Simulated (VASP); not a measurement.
# Cr (P6_3/mmc) in VASP: relaxation of shape and atoms at fixed volume with PBE

Aim: the relaxation of shape and atoms at fixed volume of Cr with PBE.

Program: VASP 6.6.1. These are calculated values, not measurements. Logs are shortened: lines on timing, memory, paths and dates and some standing lists are left out, and cuts for length are marked.

### Step 1. The cell of the first run

The structure is hexagonal, space group P6_3/mmc (No. 194). Conventional cell: a = 2.002 Å, b = 2.002 Å, c = 3.574 Å, α = 90.00°, β = 90.00°, γ = 120.00°. Within 2.7 Å of Cr (site symmetry -6m2) lie 12 Cr at 2.00 to 2.13 Å.

### Step 2. Relaxation of shape and atoms at fixed volume, PBE

Contents of INCAR:

```
PREC = Accurate
ENCUT = 600
EDIFF = 1E-7
ISMEAR = -1
SIGMA = 0.1
LREAL = F
LASPH = T
NELM = 120
ALGO = Normal
ISIF = 4
LWAVE = F
LCHARG = F
GGA = PE
IBRION = 2
NSW = 50
EDIFFG = -0.005
GGA_COMPAT = F
NELMIN = 4
```

Contents of KPOINTS:

```
Automatic mesh
0
Gamma
  17 17 9
```

Contents of POSCAR:

```
Cr
1.0
    2.0019465985      0.0000000000      0.0000000000
   -1.0009732992      1.7337366113      0.0000000000
    0.0000000000      0.0000000000      3.5740377841
Cr
2
Direct
    0.3333333333      0.6666666667      0.2500000000
    0.6666666667      0.3333333333      0.7500000000
```

Potentials or basis: VASP PAW PBE potentials, release 64 (Cr_sv).

Started as:

```
> cat potpaw_PBE.64/Cr_sv/POTCAR > POTCAR
> mpirun -np 1 vasp_std > vasp.out
```

OUTCAR:

```text
PREC = Accurate
   ENCUT = 600
   EDIFF = 1E-7
   ISMEAR = -1
   LREAL = F
   LASPH = T
   NELM = 120
   ISIF = 4
   GGA = PE
   IBRION = 2
   NSW = 50
   EDIFFG = -0.005
   NELMIN = 4

 ion  position               nearest neighbor table
   1  0.333  0.667  0.250-   2 2.13   2 2.13   2 2.13   2 2.13   2 2.13   2 2.13
   2  0.667  0.333  0.750-   1 2.13   1 2.13   1 2.13   1 2.13   1 2.13   1 2.13

  LATTYP: Found a hexagonal cell.
 ALAT       =     2.0019465985
 C/A-ratio  =     1.7852812791

  Lattice vectors:

 A1 = (   2.0019465985,   0.0000000000,   0.0000000000)
 A2 = (  -1.0009732992,   1.7337366113,   0.0000000000)
 A3 = (   0.0000000000,   0.0000000000,   3.5740377841)

Analysis of symmetry for initial positions (statically):
=====================================================================
 Subroutine PRICEL returns:
 Original cell was already a primitive cell.

 Routine SETGRP: Setting up the symmetry group for a
 hexagonal supercell.

 Subroutine GETGRP returns: Found 24 space group operations
 (whereof 12 operations were pure point group operations)
 out of a pool of 24 trial point group operations.

The static configuration has the point symmetry D_3d.
 The point group associated with its full space group is D_6h.

Analysis of symmetry for dynamics (positions and initial velocities):
=====================================================================
 Subroutine PRICEL returns:
 Original cell was already a primitive cell.

 Routine SETGRP: Setting up the symmetry group for a
 hexagonal supercell.

 Subroutine GETGRP returns: Found 24 space group operations
 (whereof 12 operations were pure point group operations)
 out of a pool of 24 trial point group operations.

The dynamic configuration has the point symmetry D_3d.
 The point group associated with its full space group is D_6h.

 Subroutine INISYM returns: Found 24 space group operations
 (whereof 12 operations are pure point group operations),
 and found     1 'primitive' translations

----------------------------------------------------------------------------------------

                                     Primitive cell

  volume of cell :      12.4049

[... 93 lines left out ...]
   NFREE  =      1    steps in history (QN), initial steepest desc. (CG)
   ISIF   =      4    stress and relaxation
   ISYM   =      2    0-nonsym 1-usesym 2-fastsym
   POTIM  = 0.5000    time-step for ionic-motion
   TEBEG  =    0.0;   TEEND  =   0.0 temperature during run
   PSTRESS=    0.0 pullay stress
   NELECT =      28.0000    total number of electrons
   NUPDOWN=      -1.0000    fix difference up-down
   EMIN   =  10.00;   EMAX   =-10.00  energy-range for DOS
   EFERMI =   0.00;   METHOD = LEGACY
   ISMEAR =    -1;   SIGMA  =   0.10  broadening in eV -4-tet -1-fermi 0-gaus
   EFERMI_NEDOS =   21; number of points for ismear=-14 and -15
   IALGO  =     38    algorithm
   IMIX   =      4    mixing-type and parameters
     AMIX     =   0.40;   BMIX     =  1.00
     AMIX_MAG =   1.60;   BMIX_MAG =  1.00
  volume/ion in A,a.u.               =       6.20        41.86
  Fermi-wavevector in a.u.,A,eV,Ry     =   2.147481  4.058150 62.745622  4.611673
  Thomas-Fermi vector in A             =   3.124773
   LORBIT       =      0    0 simple, 1 ext, 2 COOP (PROOUT), +10 PAW based schemes
   GGA     = PE    functional components
   LHFCALC =     F    Hartree Fock is set to
   AEXX    =    0.0000 exact exchange contribution
   IVDW    =     0    specifies the selected vdW correction
   LEPSILON=     F    determine dielectric tensor
   LRPA    =     F    only Hartree local field effects (RPA)
 conjugate gradient relaxation of ions
 non-spin polarized calculation
  energy-cutoff  :      600.00
  volume of cell :       12.40
 maximum number of plane-waves:       424
 NGX is ok and might be reduce to    16
   NGX =  7   NGY =  7   NGZ = 15

--------------------------------------- Ionic step        1  -------------------------------------------

 number of electron      27.9999984 magnetization

 Free energy of the ion-electron system (eV)
  ---------------------------------------------------
  ext. energy  EPLUGINS =         0.00000000
  ---------------------------------------------------
  free energy    TOTEN  =        -7.01195834 eV

  energy without entropy =       -6.95324824  energy(sigma->0) =       -6.98260329

------------------------ aborting loop because EDIFF is reached ----------------------------------------

  FORCE on cell =-STRESS in cart. coord.  units (eV):
  Direction    XX          YY          ZZ          XY          YZ          ZX
  --------------------------------------------------------------------------------------
  -------------------------------------------------------------------------------------
  Total       42.7546871     42.7546871     38.2094751      0.0000000     -0.0000000      0.0000000
  in kB     5522.0402287   5522.0402286   4934.9971404      0.0000002     -0.0000000      0.0000000
  external PRESSURE =    5326.3591993 kB  Pullay stress =       0.0000000 kB
[... 59 lines left out ...]
--------------------------------------- Ionic step        3  -------------------------------------------

 number of electron      28.0000006 magnetization

 Free energy of the ion-electron system (eV)
  ---------------------------------------------------
  ext. energy  EPLUGINS =         0.00000000
  ---------------------------------------------------
  free energy    TOTEN  =        -7.14609414 eV

  energy without entropy =       -7.09078421  energy(sigma->0) =       -7.11843917

 E-fermi :  27.6536     XC(G=0): -17.7526

 val. band max:       27.6488706404   @ k =   0.4118   0.0588   0.0000
 cond. band min:      27.6718001807   @ k =   0.1176   0.0000   0.1111
 fundamental gap:      0.0229295402
 Fermi energy:        27.6535953536

 k-point     1 :       0.0000    0.0000    0.0000
  band No.  band energies     occupation
      1     -45.4959      2.00000
      2     -43.6110      2.00000
      3     -18.6708      2.00000
      4     -13.8013      2.00000
      5     -13.8013      2.00000
      6     -13.1388      2.00000
[... 481 lines left out ...]
      5     -16.1751      2.00000
      6     -14.6139      2.00000
[... 10 lines left out ...]
     17      30.8875      0.00000
     18      32.7855      0.00000

 [... further k-points ...]

------------------------ aborting loop because EDIFF is reached ----------------------------------------

  FORCE on cell =-STRESS in cart. coord.  units (eV):
  Direction    XX          YY          ZZ          XY          YZ          ZX
  --------------------------------------------------------------------------------------
  -------------------------------------------------------------------------------------
  Total       40.5172517     40.5172517     40.5212530      0.0000000     -0.0000000      0.0000000
  in kB     5233.0611964   5233.0611960   5233.5779887      0.0000004     -0.0000000      0.0000000
  external PRESSURE =    5233.2334604 kB  Pullay stress =       0.0000000 kB
[... 17 lines left out ...]
  FREE ENERGIE OF THE ION-ELECTRON SYSTEM (eV)
  ---------------------------------------------------
  free  energy   TOTEN  =        -7.1460941377 eV

  energy  without entropy=       -7.0907842065  energy(sigma->0) =       -7.11843917

 reached required accuracy - stopping structural energy minimisation
```

OSZICAR:

```text
N       E                     dE             d eps       ncg     rms          rms(c)
DAV:   1     0.613146997796E+03    0.61315E+03   -0.17823E+04  6392   0.592E+03
DAV:   2     0.446868600842E+02   -0.56846E+03   -0.55998E+03  6722   0.107E+03
DAV:   3    -0.801798320649E+00   -0.45489E+02   -0.43581E+02  8210   0.377E+02
[... 32 lines left out ...]
DAV:   5    -0.714608492790E+01   -0.15474E-04   -0.89205E-05 11266   0.144E-01    0.176E-02
DAV:   6    -0.714609314302E+01   -0.82151E-05   -0.51869E-06 10210   0.628E-02    0.584E-03
DAV:   7    -0.714609493235E+01   -0.17893E-05   -0.44158E-07  6358   0.137E-02    0.249E-03
DAV:   8    -0.714609417657E+01    0.75578E-06   -0.11001E-07  4166   0.641E-03    0.839E-04
DAV:   9    -0.714609413766E+01    0.38913E-07   -0.20717E-08  3246   0.343E-03
   3 F= -.71460941E+01 E0= -.71184392E+01  d E =-.134136E+00
```

It took 43 s on 1 thread of Intel Xeon 6975P-C (Granite Rapids), shared host; peak memory 0.15 GiB.

Results:

* Free energy: -7.1461 eV
* Energy gained by relaxing: 67.1 meV/atom
* Ionic steps: 3
* Pressure after relaxing: 523.3 GPa
* Band gap on the k mesh: zero (band 14 reaches 29.46 eV, above the bottom of band 15 at 25.98 eV)

The path:
| step | energy change (eV) | largest force (eV/Å) | pressure (GPa) | volume (Å³) |
| --- | --- | --- | --- | --- |
| 1 | 0.0000 | 0.0000 | 532.64 | 12.40 |
| 2 | -0.1328 | 0.0000 | 523.27 | 12.40 |
| 3 | -0.1341 | 0.0000 | 523.32 | 12.40 |

Final structure:
```yaml
crystal:
  lattice:
    - [2.07004, 0.00000, 0.00000]
    - [-1.03502, 1.79271, 0.00000]
    - [0.00000, 0.00000, 3.34277]
  atoms:
    - { symbol: Cr, position: [0.33333, 0.66667, 0.25000] }
    - { symbol: Cr, position: [0.66667, 0.33333, 0.75000] }
```

Levels at points of the mesh, in eV from the Fermi level:
```csv
k point,band 12,band 13,band 14,band 15,band 16,band 17
"(0.00, 0.00, 0.00)",-1.80,-1.71,-0.49,-0.49,0.77,0.77
```

Caveat: the run has no spin polarisation. Spin polarisation is off, so any magnetic state and its effect on volume and gap are missing.
